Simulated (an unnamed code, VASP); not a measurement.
# Ca8CO in VASP and in the unnamed code

```
CELL_PARAMETERS angstrom
7.81324 0.00000 0.00000
0.00000 7.81324 0.00000
0.00000 0.00000 20.60939
ATOMIC_POSITIONS crystal
Ca 0.25000 0.25000 0.19409
Ca 0.25000 0.75000 0.19409
Ca 0.75000 0.25000 0.19409
Ca 0.75000 0.75000 0.19409
Ca 0.00000 0.00000 0.32070
Ca 0.00000 0.50000 0.32070
Ca 0.50000 0.00000 0.32070
Ca 0.50000 0.50000 0.32070
C 0.00000 0.00000 0.42842
O 0.05249 0.05249 0.47716
```

Alike in both runs: task single point; functional PBE; k mesh 4 × 4 × 1; occupations gaussian, width 0.1 eV; no spin polarisation.

|  | VASP | unnamed code |
| --- | --- | --- |
| version | VASP 6.6.1 | unnamed code |
| potentials or method | VASP PAW PBE potentials, release 64 (Ca_sv, C, O) | scalar-relativistic, plane waves, PAW |
| plane-wave cutoff (eV) | 520 | 420 |
| valence electrons in the cell | 90 | 90 |

VASP gave:

```
gap on the k mesh at the Fermi level (eV) : none
rms of the force components (eV/Å)        : 0.489
```

Task: Estimate the unnamed code's values.

Result: gap on the k mesh at the Fermi level (eV): none; rms of the force components (eV/Å): 0.529.

Atom by atom the forces differ by 0.203 eV/Å (rms over components). A gap of «none» marks a metal or a gap that the smearing closes. With one functional, cell and mesh, what is left measures potentials, basis and numerics.

Noted on VASP's run: the standard files for N, O and F lose accuracy on very short bonds.

Cost of the runs:

- unnamed code: 13 s of wall time on 4 threads of an Arm Neoverse V1, started by `dft run input.yaml --threads 4 --pin off --max-ram 12288MiB --backend cpu --events-out ev --progress --plain --runs-dir out`.

Each time is that of a single run on a host shared with other jobs, which can slow it. A run may also have computed things that aren't shown. The unnamed code was a development build. These times show the scale of the cost.
